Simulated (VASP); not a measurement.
# YCo2 (Fd-3m) in VASP: single point with LDA

Aim: the single point of YCo2 with LDA.

Program: VASP 6.6.1. These are calculated values, not measurements. Logs are shortened: lines on timing, memory, paths and dates and some standing lists are left out, and cuts for length are marked.

## 1. The cell of the first run

Symmetry: Fd-3m, No. 227, cubic system. Conventional cell: a = 6.925 Å, b = 6.925 Å, c = 6.925 Å, α = 90.00°, β = 90.00°, γ = 90.00°. Within 3.8 Å of Y (site symmetry -43m) lie 12 Co at 2.87 Å and 4 Y at 3.00 Å. Co (site symmetry -3m) has 6 Co at 2.45 Å and 6 Y at 2.87 Å within 3.2 Å.

## 2. Single point, LDA, collinear spin, ferromagnetic start

INCAR

```
SYSTEM = YCo2
PREC = Accurate
ENCUT = 600
EDIFF = 1E-6
ISMEAR = -1
SIGMA = 0.1
LREAL = .False.
LASPH = .True.
NELM = 200
ALGO = Normal
ISIF = 2
LWAVE = .False.
LCHARG = .False.
ISPIN = 2
MAGMOM = 0 0 2.5 2.5 2.5 2.5
LORBIT = 11
LMAXMIX = 4
NBANDS = 42
GGA_COMPAT = .False.
```

KPOINTS

```
Automatic mesh
0
Gamma
  6 6 6
  0 0 0
```

POSCAR

```
YCo2
1.0
    0.0000000000      3.4624858831      3.4624858831
    3.4624858831      0.0000000000      3.4624858831
    3.4624858831      3.4624858831      0.0000000000
Y Co
2 4
Direct
    0.0000000000      0.0000000000      0.0000000000
    0.2500000000      0.2500000000      0.2500000000
    0.6250000000      0.6250000000      0.6250000000
    0.1250000000      0.6250000000      0.6250000000
    0.6250000000      0.6250000000      0.1250000000
    0.6250000000      0.1250000000      0.6250000000
```

Potentials or basis: VASP PAW LDA potentials, release 64 (Y_sv, Co).

On the command line:

```bash
cat potpaw_LDA.64/Y_sv/POTCAR potpaw_LDA.64/Co/POTCAR > POTCAR
mpirun -np 1 vasp_std > vasp.out
```

OUTCAR:

```text
SYSTEM = YCo2
   PREC = Accurate
   ENCUT = 600
   EDIFF = 1E-6
   ISMEAR = -1
   LREAL = .False.
   LASPH = .True.
   NELM = 200
   ISIF = 2
   ISPIN = 2
   LORBIT = 11

 ion  position               nearest neighbor table
   1  0.000  0.000  0.000-   3 2.87   5 2.87   6 2.87   3 2.87   4 2.87   5 2.87   3 2.87   4 2.87
                             6 2.87   4 2.87   5 2.87   6 2.87   2 3.00   2 3.00   2 3.00   2 3.00
   2  0.250  0.250  0.250-   4 2.87   5 2.87   6 2.87   3 2.87   4 2.87   6 2.87   3 2.87   4 2.87
                             5 2.87   3 2.87   5 2.87   6 2.87   1 3.00   1 3.00   1 3.00   1 3.00
   3  0.625  0.625  0.625-   4 2.45   5 2.45   6 2.45   5 2.45   6 2.45   4 2.45   1 2.87   2 2.87
                             1 2.87   2 2.87   1 2.87   2 2.87
   4  0.125  0.625  0.625-   3 2.45   5 2.45   6 2.45   3 2.45   5 2.45   6 2.45   2 2.87   1 2.87
                             1 2.87   2 2.87   2 2.87   1 2.87
   5  0.625  0.625  0.125-   3 2.45   3 2.45   4 2.45   6 2.45   6 2.45   4 2.45   1 2.87   2 2.87
                             1 2.87   2 2.87   1 2.87   2 2.87
   6  0.625  0.125  0.625-   3 2.45   5 2.45   3 2.45   4 2.45   5 2.45   4 2.45   2 2.87   1 2.87
                             2 2.87   2 2.87   1 2.87   1 2.87

  LATTYP: Found a face centered cubic cell.
 ALAT       =     6.9249717662

  Lattice vectors:

 A1 = (   0.0000000000,   3.4624858831,   3.4624858831)
 A2 = (   3.4624858831,   0.0000000000,   3.4624858831)
 A3 = (   3.4624858831,   3.4624858831,   0.0000000000)

Analysis of symmetry for initial positions (statically):
=====================================================================
 Subroutine PRICEL returns:
 Original cell was already a primitive cell.

 Routine SETGRP: Setting up the symmetry group for a
 face centered cubic supercell.

 Subroutine GETGRP returns: Found 48 space group operations
 (whereof 24 operations were pure point group operations)
 out of a pool of 48 trial point group operations.

The static configuration has the point symmetry T_d .
 The point group associated with its full space group is O_h .

Analysis of symmetry for dynamics (positions and initial velocities):
=====================================================================
 Subroutine PRICEL returns:
 Original cell was already a primitive cell.

 Routine SETGRP: Setting up the symmetry group for a
 face centered cubic supercell.

 Subroutine GETGRP returns: Found 48 space group operations
 (whereof 24 operations were pure point group operations)
 out of a pool of 48 trial point group operations.

The dynamic configuration has the point symmetry T_d .
 The point group associated with its full space group is O_h .

Analysis of structural, dynamic, and magnetic symmetry:
=====================================================================
 Subroutine PRICEL returns:
 Original cell was already a primitive cell.

 Routine SETGRP: Setting up the symmetry group for a
 face centered cubic supercell.

 Subroutine GETGRP returns: Found 48 space group operations
 (whereof 24 operations were pure point group operations)
 out of a pool of 48 trial point group operations.

The overall configuration has the point symmetry T_d .
 The point group associated with its full space group is O_h .

 Subroutine INISYM returns: Found 48 space group operations
 (whereof 24 operations are pure point group operations),
 and found     1 'primitive' translations

----------------------------------------------------------------------------------------

                                     Primitive cell

  volume of cell :      83.0222

  direct lattice vectors                    reciprocal lattice vectors
     0.000000000  3.462485883  3.462485883    -0.144404921  0.144404921  0.144404921
     3.462485883  0.000000000  3.462485883     0.144404921 -0.144404921  0.144404921
     3.462485883  3.462485883  0.000000000     0.144404921  0.144404921 -0.144404921

  length of vectors
     4.896694495  4.896694495  4.896694495     0.250116660  0.250116660  0.250116660

  position of ions in fractional coordinates (direct lattice)
     0.000000000  0.000000000  0.000000000
[... 60 lines left out ...]
   number of dos      NEDOS =    301   number of ions     NIONS =      6
   total plane-waves  NPLWV =  64000
   dimension x,y,z NGX =    40 NGY =   40 NGZ =   40
   dimension x,y,z NGXF=    80 NGYF=   80 NGZF=   80
   ions per type =               2   4
   NGX,Y,Z   is equivalent  to a cutoff of  13.58, 13.58, 13.58 a.u.
   NGXF,Y,Z  is equivalent  to a cutoff of  27.16, 27.16, 27.16 a.u.
 SYSTEM =  YCo2
   PREC   = accura    normal or accurate (medium, high low for compatibility)
   ISTART =      0    job   : 0-new  1-cont  2-samecut
   ICHARG =      2    charge: 1-file 2-atom 10-const
   ISPIN  =      2    spin polarized calculation?
   LNONCOLLINEAR =      F non collinear calculations
   LSORBIT =      F    spin-orbit coupling
   LASPH  =      T    aspherical Exc in radial PAW
   ENCUT  =  600.0 eV  44.10 Ry    6.64 a.u.   9.78  9.78  9.78*2*pi/ulx,y,z
   NELM   =    200;   NELMIN=  2; NELMDL= -5     # of ELM steps
   EDIFF  = 0.1E-05   stopping-criterion for ELM
   LREAL  =      F    real-space projection
   EDIFFG = 0.1E-04   stopping-criterion for IOM
   NSW    =      0    number of steps for IOM
   IBRION =     -1    ionic relax: 0-MD 1-quasi-New 2-CG
   NFREE  =      0    steps in history (QN), initial steepest desc. (CG)
   ISIF   =      2    stress and relaxation
   ISYM   =      2    0-nonsym 1-usesym 2-fastsym
   POTIM  = 0.5000    time-step for ionic-motion
   TEBEG  =    0.0;   TEEND  =   0.0 temperature during run
   PSTRESS=    0.0 pullay stress
   NELECT =      58.0000    total number of electrons
   NUPDOWN=      -1.0000    fix difference up-down
   EMIN   =  10.00;   EMAX   =-10.00  energy-range for DOS
   EFERMI =   0.00;   METHOD = LEGACY
   ISMEAR =    -1;   SIGMA  =   0.10  broadening in eV -4-tet -1-fermi 0-gaus
   EFERMI_NEDOS =   21; number of points for ismear=-14 and -15
   IALGO  =     38    algorithm
   IMIX   =      4    mixing-type and parameters
     AMIX     =   0.40;   BMIX     =  1.00
     AMIX_MAG =   1.60;   BMIX_MAG =  1.00
  volume/ion in A,a.u.               =      13.84        93.38
  Fermi-wavevector in a.u.,A,eV,Ry     =   1.452623  2.745059 28.709825  2.110113
  Thomas-Fermi vector in A             =   2.569983
   LORBIT       =     11    0 simple, 1 ext, 2 COOP (PROOUT), +10 PAW based schemes
   GGA     = CA    functional components
   LHFCALC =     F    Hartree Fock is set to
   AEXX    =    0.0000 exact exchange contribution
   IVDW    =     0    specifies the selected vdW correction
   LEPSILON=     F    determine dielectric tensor
   LRPA    =     F    only Hartree local field effects (RPA)
 spin polarized calculation
  energy-cutoff  :      600.00
  volume of cell :       83.02
 maximum number of plane-waves:      2790
   NGX = 19   NGY = 19   NGZ = 19

 number of electron      58.0000000 magnetization      10.0000000

 number of electron      57.9999999 magnetization       0.0113570

 Free energy of the ion-electron system (eV)
  ---------------------------------------------------
  ext. energy  EPLUGINS =         0.00000000
  ---------------------------------------------------
  free energy    TOTEN  =       -48.09042661 eV

  energy without entropy =      -47.84411578  energy(sigma->0) =      -47.96727120

 E-fermi :   7.7707     XC(G=0): -12.8280

 val. band max:        7.7268183115   @ k =   0.5000   0.3333   0.0000
 cond. band min:       7.7785602409   @ k =  -0.1667   0.1667   0.0000
 fundamental gap:      0.0517419294
 Fermi energy:         7.7706707080

 spin component 1

 k-point     1 :       0.0000    0.0000    0.0000
  band No.  band energies     occupation
      1     -33.7322      1.00000
      2     -33.3707      1.00000
      3     -14.2383      1.00000
      4     -14.2383      1.00000
      5     -14.2383      1.00000
      6     -13.5130      1.00000
[... 693 lines left out ...]
     40      12.8560      0.00000
     41      13.1959      0.00000
 Fermi energy:         7.7706707080

 spin component 2

 k-point     1 :       0.0000    0.0000    0.0000
  band No.  band energies     occupation
      1     -33.7325      1.00000
      2     -33.3709      1.00000
      3     -14.2386      1.00000
      4     -14.2386      1.00000
      5     -14.2386      1.00000
      6     -13.5133      1.00000
[... 693 lines left out ...]
     40      12.8564      0.00000
     41      13.1960      0.00000
 [bands above 41 left out]

------------------------ aborting loop because EDIFF is reached ----------------------------------------

  FORCE on cell =-STRESS in cart. coord.  units (eV):
  Direction    XX          YY          ZZ          XY          YZ          ZX
  --------------------------------------------------------------------------------------
  -------------------------------------------------------------------------------------
  Total       -0.0516384     -0.0516384     -0.0516384      0.0000000      0.0000000      0.0000000
  in kB       -0.9965275     -0.9965275     -0.9965275      0.0000000      0.0000000      0.0000000
  external PRESSURE =      -0.9965275 kB  Pullay stress =       0.0000000 kB

 VOLUME and BASIS-vectors are now :
 -----------------------------------------------------------------------------
  energy-cutoff  :      600.00
  volume of cell :       83.02
      direct lattice vectors                 reciprocal lattice vectors
     0.000000000  3.462485883  3.462485883    -0.144404921  0.144404921  0.144404921
     3.462485883  0.000000000  3.462485883     0.144404921 -0.144404921  0.144404921
     3.462485883  3.462485883  0.000000000     0.144404921  0.144404921 -0.144404921

 POSITION                                       TOTAL-FORCE (eV/Angst)
 -----------------------------------------------------------------------------------
      0.00000      0.00000      0.00000        -0.000000     -0.000000     -0.000000
      1.73124      1.73124      1.73124         0.000000      0.000000      0.000000
      4.32811      4.32811      4.32811        -0.000000      0.000000     -0.000000
      4.32811      2.59686      2.59686        -0.000000     -0.000000     -0.000000
      2.59686      2.59686      4.32811        -0.000000     -0.000000     -0.000000
      2.59686      4.32811      2.59686        -0.000000      0.000000     -0.000000
 -----------------------------------------------------------------------------------
    total drift:                                0.000000      0.000000      0.000000

  FREE ENERGIE OF THE ION-ELECTRON SYSTEM (eV)
  ---------------------------------------------------
  free  energy   TOTEN  =       -48.0904266080 eV

  energy  without entropy=      -47.8441157822  energy(sigma->0) =      -47.96727120

 total charge

# of ion       s       p       d       f       tot
--------------------------------------------------
    1        2.293   6.510   1.337   0.071  10.211
    2        2.293   6.510   1.337   0.071  10.211
    3        0.540   0.467   7.373   0.000   8.381
    4        0.540   0.467   7.373   0.000   8.381
    5        0.540   0.467   7.373   0.000   8.381
    6        0.540   0.467   7.373   0.000   8.381
--------------------------------------------------
tot          6.748  14.889  32.166   0.143  53.945

 magnetization (x)

# of ion       s       p       d       f       tot
--------------------------------------------------
    1       -0.000  -0.000  -0.001  -0.000  -0.001
    2       -0.000  -0.000  -0.001  -0.000  -0.001
    3       -0.000  -0.000   0.003   0.000   0.003
    4       -0.000  -0.000   0.003   0.000   0.003
    5       -0.000  -0.000   0.003   0.000   0.003
    6       -0.000  -0.000   0.003   0.000   0.003
--------------------------------------------------
tot         -0.000  -0.001   0.011  -0.000   0.010
```

Run time: 3.3 min. Hardware: 1 thread of Intel Xeon Platinum 8375C at 2.90GHz (Ice Lake), shared host; peak memory 0.28 GiB.

What came out:

```
Free energy                                           : -48.0904 eV
Pressure                                              : -0.1 GPa
Band gap on the k mesh                                : zero (filled and empty bands overlap)
Net moment                                            : 0.01 μB per cell
Valence electrons inside the program's atomic spheres : Y 10.21; Co 8.38
```

Caveat: the moments typed at the start vanished in this run.

The gap in the log of VASP goes by the Fermi energy; the results here count the filled bands.